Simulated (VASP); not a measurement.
Wanted: the native input for a VASP 6.6.1 run.

```
Task                   : single point
Functional             : PBEsol
Potentials or basis    : VASP PAW PBE potentials, release 64 (K_sv, Cl)
Cutoff                 : 520 eV
k mesh                 : 1 × 1 × 1
Occupations            : fermi-dirac, width 0.05 eV
Spin                   : no spin polarisation
Dipole correction      : no
Further INCAR settings : LREAL = Auto; ALGO = Normal; EDIFF = 1e-07; NBANDS = 72
```

The structure of K7Cl8 (a cell with a defect) lies in POSCAR:

```
K7Cl8
1.0
    0.0000000000      6.2747260000      6.2747260000
    6.2747260000      0.0000000000      6.2747260000
    6.2747260000      6.2747260000      0.0000000000
K Cl
7 8
Direct
   -0.0428146185      0.2038893810     -0.2609914760
   -0.1205710018      0.5400634227      0.2285279070
   -0.0111797710      0.8998560256      0.4555019614
    0.3658725497      0.2337711639      0.0271964067
    0.5543349622     -0.1857770363      0.6275652515
    0.5291147374      0.5082213948      0.0721704820
    0.3816660680      0.4937506435      0.5614189369
    0.1175987605      0.5705428412      0.4017227206
    0.3631632680      0.1356792313      0.7104294275
    0.2300737913      1.0809157244      0.4015235088
    0.2277310595      0.6504268075      0.9099122416
    0.7740895778      0.2137304482      0.2136826373
    0.6890101655      0.4637573019      0.6321630618
    0.7062619149      0.9102708230      0.1981281732
    0.7952219746      0.7188202322      0.8760541895
```

One way to write it, as run:

INCAR

```
SYSTEM = K7Cl8
ALGO = Normal
EDIFF = 1E-7
ENCUT = 520
GGA = PS
ISIF = 2
ISMEAR = -1
LASPH = .True.
LCHARG = .False.
LREAL = Auto
LWAVE = .False.
NBANDS = 72
NELM = 100
PREC = Accurate
SIGMA = 0.05
```

KPOINTS

```
k-points
0
Gamma
  1 1 1
  0 0 0
```

Potentials or basis: VASP PAW PBE potentials, release 64 (K_sv, Cl).

Command:

```bash
$ cat potpaw_PBE.64/K_sv/POTCAR potpaw_PBE.64/Cl/POTCAR > POTCAR
$ mpirun -np 1 vasp_gam > vasp.out
```

It gave:

| Quantity | Value |
| --- | --- |
| Pressure | 1.8 GPa |
| Largest force | 2.154 eV/Å |
| Band gap on the k mesh | zero (an odd number of electrons rules out a gap without spin polarisation) |

Caveat: the k points lie up to 0.87 Å⁻¹ apart, too coarse for converged energies and pressures of a metal; the atoms stand as in a frame of molecular dynamics; the PAW data sets were made with another functional, which shifts forces and pressure a little; an odd number of electrons without spin polarisation forces a metal; a magnetic or distorted state may lie lower.

Wall time 110 s on 1 thread of Intel(R) Xeon(R) Platinum 8488C (Sapphire Rapids), with other jobs on the host, peak memory 0.63 GiB.
